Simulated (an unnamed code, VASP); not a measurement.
**GePt: VASP beside the unnamed code**

```
Ge Pt
1.0
     0.00000    2.45728    2.45728
     2.45728    0.00000    2.45728
     2.45728    2.45728    0.00000
Ge Pt
1 1
Direct
  0.00000 0.00000 0.00000
  0.25000 0.25000 0.25000
```

Change from the starting cell: species swapped into the BP type (F-43m, No. 216).

Alike in both runs: task relaxation of cell and atoms; functional PBE; k mesh 7 × 7 × 7; occupations gaussian, width 0.2 eV; no spin polarisation.

```csv
,VASP,unnamed code
version,VASP 6.6.1,unnamed code
potentials or method,"VASP PAW PBE potentials, release 64 (Ge_d, Pt), cutoff 500 eV","scalar-relativistic, plane waves, PAW"
valence electrons in the cell,24,32
```

```tsv
	VASP	unnamed code	unnamed code less VASP
gap on the k mesh at the Fermi level, each at its own relaxed structure (eV)	none	none	-
relaxed volume (Å³/atom)	22.31	22.12	-0.190
relaxed cell length with the largest relative difference (Å)	3.981	3.970	-0.0113
```

A gap of «none» marks a metal or a gap that the smearing closes. VASP's potentials hold 24 valence electrons a cell and the unnamed code's 32, so a difference there can come from the potentials and not from the codes.

Neither program's run includes spin-orbit coupling. Noted on VASP's run: the volume moved by over 15 %.

Run times:

|  | VASP | unnamed code |
| --- | --- | --- |
| wall time | not given | 4.1 s |
| run on | 1 core | 1 thread |
| processor | Intel Xeon 6975P-C (Granite Rapids) | AMD EPYC 9R45 (Zen 5) |
| launch command | `mpirun -np 1 vasp_std > vasp.out` | `dft run input.yaml --threads 1 --pin off --max-ram 2560MiB --backend cpu --events-out ev --progress --plain --runs-dir out` |

Each time is that of a single run on a host shared with other jobs, which can slow it. The unnamed code's time covers its whole relaxation, of 8 steps. The unnamed code was a development build.
